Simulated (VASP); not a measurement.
Write the native input for VASP 6.6.1 that does the following.

```
Task                   : relaxation of cell and atoms
Functional             : PBE
Potentials or basis    : VASP PAW PBE potentials, release 64 (Ag)
Cutoff                 : 500 eV
k mesh                 : 16 × 16 × 16
Occupations            : fermi-dirac, width 0.5 eV
Spin                   : no spin polarisation
Dipole correction      : no
Further INCAR settings : ALGO = Normal; EDIFF = 1e-07; IBRION = 2; EDIFFG = -0.005; NSW = 80; ISIF = 3
```

The structure of Ag lies in POSCAR:

```
Ag
1.0
    0.0000000000      2.0521782000      2.0521782000
    2.0521782000      0.0000000000      2.0521782000
    2.0521782000      2.0521782000      0.0000000000
Ag
1
Direct
    0.0000000000      0.0000000000      0.0000000000
```

These files were run (other wordings do the same):

INCAR

```
SYSTEM = Ag
PREC = Accurate
ENCUT = 500
EDIFF = 1E-7
ISMEAR = -1
SIGMA = 0.5
LREAL = .False.
LASPH = .True.
NELM = 120
ALGO = Normal
ISIF = 3
LWAVE = .False.
LCHARG = .False.
GGA = PE
IBRION = 2
NSW = 80
EDIFFG = -0.005
GGA_COMPAT = .False.
NELMIN = 4
```

KPOINTS

```
regular mesh
0
Gamma
  16 16 16
  0 0 0
```

Potentials or basis: VASP PAW PBE potentials, release 64 (Ag).

Command:

```bash
$ cat potpaw_PBE.64/Ag/POTCAR > POTCAR
$ mpirun -np 1 vasp_std > vasp.out
```

Results of the run:

- Relaxed volume: 17.95 Å³/atom
- Relaxed cell: a = 2.939 Å, b = 2.939 Å, c = 2.939 Å, α = 60.00°, β = 60.00°, γ = 60.00°
- Space group after relaxing (to 0.1 Å): Fm-3m (No. 225)
- Energy gained by relaxing: 7.3 meV/atom
- Ionic steps: 3
- Pressure after relaxing: 0.0 GPa
- Band gap on the k mesh: zero (an odd number of electrons rules out a gap without spin polarisation)

Caveat: so wide a smearing shifts energies and pressures.

Run time: 25 s on 1 thread of Intel(R) Xeon(R) Processor (Emerald Rapids), on a shared host, peak memory 0.17 GiB.
